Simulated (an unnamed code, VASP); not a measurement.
**Se: VASP beside the unnamed code**

```
Se
1.0
     0.00000    2.37534    2.37534
     2.37534    0.00000    2.37534
     2.37534    2.37534    0.00000
Se
1
Direct
  0.00000 0.00000 0.00000
```

Alike in both runs: task single point; functional PBE; k mesh 12 × 12 × 12; no spin polarisation.

|  | VASP | unnamed code |
| --- | --- | --- |
| version | VASP 6.6.1 | unnamed code |
| potentials or method | VASP PAW PBE potentials, release 64 (Se) | PAW plane waves |
| plane-wave cutoff (eV) | 500 | 420 |
| occupations | fermi-dirac, width 0.1 eV | fermi-dirac |
| valence electrons in the cell | 6 | 16 |

The unnamed code gave:

```
pressure (GPa) : -9.7
```

Q: Estimate VASP's values.

A: Pressure (GPa): -9.8.

VASP's potentials hold 6 valence electrons a cell and the unnamed code's 16, so a difference there can come from the potentials and not from the codes.
